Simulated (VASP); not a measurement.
PtF2:

```
CELL_PARAMETERS angstrom
1.79762 -2.41128 0.00000
1.79762 2.41128 0.00000
0.00000 0.00000 4.68935
ATOMIC_POSITIONS crystal
Pt 0.50000 0.50000 0.27975
F 0.74183 0.74183 0.60075
F 0.25817 0.25817 0.60075
```

The cell was generated, and may not be a known phase.

```yaml
Program: VASP 6.6.1
Task: relaxation of cell and atoms
Functional: PBE
Potentials_or_basis: VASP PAW PBE potentials, release 64 (Pt_sv_GW, F)
Cutoff: 700 eV
k_mesh: 6 × 6 × 4
Occupations: gaussian, width 0.1 eV
Spin: no spin polarisation
```

At the start: pressure 57.5 GPa; volume 13.55 Å³/atom.

**Question.** Where does the relaxation end?

**Answer.** Over 37 steps the energy falls by 2023.8 meV/atom and the volume is 15.38 Å³/atom (+13.5 %); space group Cmm2 (No. 35, to 0.1 Å) before, Cmmm (No. 65, to 0.1 Å).

The path:
```
step  energy change (eV)  largest force (eV/Å)  pressure (GPa)  volume (Å³)
   1              0.0000               11.4375           57.54        40.65
   2              0.4753                0.9804          -10.01        74.76
   3              0.2057                0.6909           -9.72        70.50
   4             -0.0449                0.4307           -9.71        66.92
   5             -1.4800                1.9190           -8.67        52.91
   6             -2.1710                2.3579           -0.37        46.57
   7             -2.1302                1.7662           11.15        43.56
   8             -2.2051                2.2495            2.65        45.54
   9             -2.2083                2.1922            3.74        45.23
  10             -2.7975                1.6840           -4.36        48.01
  11             -3.0137                2.2699           -6.50        49.87
  12             -3.2632                1.9879           -7.21        53.26
  13             -3.7168                1.4504           -4.01        53.12
  14             -3.8204                2.0405           -1.31        52.91
  15             -4.0546                1.8172           -4.26        52.55
  16             -4.6197                1.8073          -11.73        51.18
  17             -4.8946                1.4223          -21.04        47.08
  18             -4.9071                2.1924          -16.53        49.41
  19             -5.0547                2.2111          -15.87        48.70
  20             -5.4220                1.9194          -12.20        46.55
  21             -5.3735                1.2087            7.03        42.14
  22             -5.5658                1.2678           -6.20        44.68
  23             -5.5717                0.8341           -3.72        44.08
  24             -5.6590                0.8538           -2.41        43.99
  25             -5.8580                0.8972            0.68        43.70
  26             -6.0014                0.9079            4.37        42.91
  27             -6.0276                0.3522            1.20        43.58
  28             -6.0300                0.1522            0.00        43.87
  29             -6.0379                0.0773            0.39        43.97
  30             -6.0486                0.4417            1.70        44.25
  31             -6.0553                0.3651            1.22        44.57
  32             -6.0666                0.1460           -0.26        45.53
  33             -6.0675                0.1056           -0.79        45.90
  34             -6.0699                0.0336            0.03        45.92
  35             -6.0701                0.0689            0.31        45.92
  36             -6.0710                0.0437            0.17        46.02
  37             -6.0715                0.0133            0.00        46.15
```

Final structure:
```xyz
3
Lattice="2.4825 -2.9297 0.0000 2.4825 2.9297 0.0000 0.0000 0.0000 3.1724" Properties=species:S:1:pos:R:3 pbc="T T T"
Pt    2.4825    0.0000    0.5093
F     3.7291    0.0000    2.0949
F     1.2358    0.0000    2.0949
```

Caveat: a cell axis changed by over 15 % at a fixed basis, so the end point is rough.

Time and hardware: the PBE cell relaxation behind this (3 atoms in its input) took 17 min (wall time) on one MPI rank of Intel Xeon Platinum 8488C (Sapphire Rapids). Command: `mpirun -np 1 vasp_std > vasp.out`. The host was shared with other jobs.
